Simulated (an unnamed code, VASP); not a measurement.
**MoCl: VASP beside the unnamed code**

The input INCAR:

```
SYSTEM = MoCl
ALGO = Normal ; EDIFF = 1E-6
ENCUT = 520 ; GGA = PE
ISIF = 2 ; ISMEAR = 0
LASPH = .True. ; LCHARG = .False.
LREAL = .False. ; LWAVE = .False.
NBANDS = 29 ; NELM = 80
PREC = Accurate ; SIGMA = 0.2
```

File KPOINTS:

```
k-points
0
Gamma
  12 12 12
  0 0 0
```

Contents of POSCAR:

```
MoCl
1.0
   -1.4988793256      2.5961351463      0.0000000000
   -2.9977586512      0.0000000000      0.0000000000
   -1.4988793256      0.8653783821     10.0748858854
Mo Cl
2 2
Direct
    0.7937002612      0.7937002612      0.6188992164
    0.2062997388      0.2062997388      0.3811007836
    0.4023695606      0.4023695606      0.7928913181
    0.5976304394      0.5976304394      0.2071086819
```

Input for the unnamed code:

```yaml
crystal:
  lattice:
    - [-1.4988793256, 2.5961351463, 0.0]
    - [-2.9977586512, 0.0, 0.0]
    - [-1.4988793256, 0.8653783821, 10.0748858854]
  atoms:
    - { symbol: Mo, position: [0.7937002612, 0.7937002612, 0.6188992164] }
    - { symbol: Mo, position: [0.2062997388, 0.2062997388, 0.3811007836] }
    - { symbol: Cl, position: [0.4023695606, 0.4023695606, 0.7928913181] }
    - { symbol: Cl, position: [0.5976304394, 0.5976304394, 0.2071086819] }
basis:
  ecutwfc: 420
kpoints:
  mp_grid: { grid: [12, 12, 12] }
hamiltonian:
  xc: pbe
scf:
  occupations: { method: gaussian, width: 0.2 }
  lower_state_search: "off"
output:
  forces: true
  stress: true
  eigenvalues: true
```

Alike in both runs: task single point; functional PBE; k mesh 12 × 12 × 12; occupations gaussian, width 0.2 eV; no spin polarisation.

|  | VASP | unnamed code |
| --- | --- | --- |
| version | VASP 6.6.1 | unnamed code |
| potentials or method | VASP PAW PBE potentials, release 64 (Mo_sv, Cl) | scalar-relativistic, plane waves, PAW |
| plane-wave cutoff (eV) | 520 | 420 |
| valence electrons in the cell | 42 | 42 |

|  | VASP | unnamed code | unnamed code less VASP |
| --- | --- | --- | --- |
| gap on the k mesh at the Fermi level (eV) | none | none | - |
| pressure (GPa) | 0.2 | 0.2 | -0.05 |
| traceless stress, the component that is largest in VASP (GPa) | -0.51 | -0.59 | -0.089 |
| rms of the force components (eV/Å) | 0.056 | 0.048 | -0.0077 |

Atom by atom the forces differ by 0.011 eV/Å (rms over components). A gap of «none» marks a metal or a gap that the smearing closes.

Run times:

|  | VASP | unnamed code |
| --- | --- | --- |
| wall time | not given | 5.5 s |
| run on | 1 core | 4 threads |
| processor | virtual AMD Turin | Arm Neoverse V2 |
| launch command | `mpirun -np 1 vasp_std > vasp.out` | `dft run input.yaml --threads 4 --pin off --max-ram 10240MiB --backend cpu --events-out ev --progress --plain --runs-dir out` |

Each run was timed once on a host shared with other jobs, which can slow it. A time includes anything else that the run computed. The unnamed code was a development build. These times show the scale of the cost.
